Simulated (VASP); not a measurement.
The system is CdSe.

```
Cd Se
1.0
     0.00000    3.07027    3.07027
     3.07027    0.00000    3.07027
     3.07027    3.07027    0.00000
Cd Se
1 1
Direct
  0.00000 0.00000 0.00000
  0.25000 0.25000 0.25000
```

```yaml
Program: VASP 6.6.1
Task: relaxation of cell and atoms
Functional: PBE
Potentials_or_basis: VASP PAW PBE potentials, release 64 (Cd, Se)
Cutoff: 600 eV
k_mesh: 6 × 6 × 6
Occupations: fermi-dirac, width 0.05 eV
Spin: non-collinear spin, zero start, spin-orbit coupling
Starting_moments: "[[0.0, 0.0, 0.0], [0.0, 0.0, 0.0]] μB"
```

At the start: pressure 1.5 GPa; volume 28.94 Å³/atom.

Q: Where does the relaxation end?

A: Over 3 steps the energy falls by 4.3 meV/atom and the volume is 29.87 Å³/atom (+3.2 %); space group F-43m (No. 216, to 0.1 Å) before and after; moment 0.00 μB per cell.

Step by step:
```tsv
step	energy change (eV)	largest force (eV/Å)	pressure (GPa)	volume (Å³)
1	0.0000	0.0000	1.52	57.88
2	-0.0080	0.0000	-0.34	60.21
3	-0.0085	0.0000	-0.01	59.74
```

Final structure:
```
CELL_PARAMETERS angstrom
0.00000 3.10269 3.10269
3.10269 0.00000 3.10269
3.10269 3.10269 0.00000
ATOMIC_POSITIONS crystal
Cd 0.00000 0.00000 0.00000
Se 0.25000 0.25000 0.25000
```

A run of the PBE cell relaxation with spin-orbit coupling behind this (2 atoms in its input) took 1.8 min of wall time on one MPI rank of Intel Xeon 6975P-C (Granite Rapids). The command was `mpirun -np 1 vasp_ncl > vasp.out`. The host was shared with other jobs, which can slow a run.
